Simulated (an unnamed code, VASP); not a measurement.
**Pt in VASP and in the unnamed code**

INCAR

```
PREC = Accurate ; ENCUT = 520
EDIFF = 1E-7 ; ISMEAR = -1
SIGMA = 0.08 ; LREAL = F
LASPH = T ; NELM = 100
ALGO = Normal ; ISIF = 2
LWAVE = F ; LCHARG = F
LDIPOL = T ; IDIPOL = 3
DIPOL = 0.5 0.5 0.500 ; GGA = PS
NBANDS = 33
```

The input KPOINTS:

```
Automatic mesh
0
Gamma
  17 17 1
```

POSCAR

```
Pt
1.0
    2.7712080012      0.0000000000      0.0000000000
   -1.3856040006      2.3999365282      0.0000000000
    0.0000000000      0.0000000000     25.0507000000
Pt
5
Direct
    0.8333333330      0.1666666670      0.3193518061
    0.1666666670      0.8333333330      0.4096759028
    0.5000000000      0.5000000000      0.5000000000
    0.8333333330      0.1666666670      0.5903240972
    0.1666666670      0.8333333330      0.6806481939
```

Input for the unnamed code:

```yaml
crystal:
  lattice:
    - [2.7712080012, 0.0, 0.0]
    - [-1.3856040006, 2.3999365282, 0.0]
    - [0.0, 0.0, 25.0507]
  atoms:
    - { symbol: Pt, position: [0.833333333, 0.166666667, 0.3193518061] }
    - { symbol: Pt, position: [0.166666667, 0.833333333, 0.4096759028] }
    - { symbol: Pt, position: [0.5, 0.5, 0.5] }
    - { symbol: Pt, position: [0.833333333, 0.166666667, 0.5903240972] }
    - { symbol: Pt, position: [0.166666667, 0.833333333, 0.6806481939] }
kpoints:
  mp_grid: { grid: [17, 17, 1] }
scf:
  occupations: { method: fermi_dirac, width: 0.08 }
hamiltonian:
  xc: pbesol
  pseudopotentials: { kind: all_electron, lapw: { basis_error: 0.001 } }
output:
  forces: true
  stress: true
  eigenvalues: true
  populations: true
  dos: { projected: true, de: 0.2, e_range: [-14, 8] }
efield:
  axis: 3
  amplitude: 0
  dipole_correction: true
```

Alike in both runs: task single point; functional PBEsol; k mesh 17 × 17 × 1; occupations fermi-dirac, width 0.08 eV; no spin polarisation.

|  | VASP | unnamed code |
| --- | --- | --- |
| version | VASP 6.6.1 | unnamed code |
| potentials or method | VASP PAW PBE potentials, release 64 (Pt), cutoff 520 eV | all-electron LAPW, scalar-relativistic |

```tsv
	VASP	unnamed code	unnamed code less VASP
rms of the force components (eV/Å)	0.087	0.092	+0.0049
```

VASP's potentials were made for PBE, not for PBEsol. Atom by atom the forces differ by 0.008 eV/Å (rms over components). The unnamed code ran all-electron here, and VASP with PAW potentials.

Neither program's run includes spin-orbit coupling.

Cost of the runs:

- unnamed code: 262 s of wall time on 2 threads of an Arm Neoverse V2, started by `dft run input.yaml --threads 2 --pin off --max-ram 4096MiB --backend cpu --events-out ev --progress --plain --runs-dir out`.

Each time is that of a single run on a shared host, so it is rough. A time includes anything else that the run computed. The unnamed code was a development build.
